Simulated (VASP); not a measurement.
A run of VASP 6.6.1:

The input INCAR:

```
ALGO = Normal
DIPOL = 0.5 0.5 0.500
EDIFF = 1E-6
ENCUT = 400
GGA = PE
GGA_COMPAT = False
IDIPOL = 3
ISIF = 2
ISMEAR = 0
IVDW = 12
LASPH = True
LCHARG = False
LDIPOL = True
LREAL = False
LWAVE = False
NBANDS = 20
NELM = 120
NELMDL = -8
PREC = Accurate
SIGMA = 0.02
```

Contents of KPOINTS:

```
k-points
0
Gamma
  12 12 1
```

File POSCAR:

```
WS2
1.0
    3.0960000000      0.0000000000      0.0000000000
   -1.5480000000      2.6812146501      0.0000000000
    0.0000000000      0.0000000000     32.0000000000
W S
1 2
Direct
    0.0000000000      0.0000000000      0.5000000000
    0.3333333333      0.6666666667      0.5530937500
    0.3333333333      0.6666666667      0.4469062500
```

Potentials or basis: VASP PAW PBE potentials, release 64 (W_sv, S).

The run is started by

```console
$ cat potpaw_PBE.64/W_sv/POTCAR potpaw_PBE.64/S/POTCAR > POTCAR
$ mpirun -np 1 vasp_std > vasp.out
```

Hardware: 1 thread of Intel Xeon 8481C (shared host).

Question: How long does it take, and how much memory?

Answer: Wall time 2.2 min on 1 thread of Intel Xeon 8481C (shared host), peak memory 0.29 GiB. Counts: scf iterations 26, k points 19.
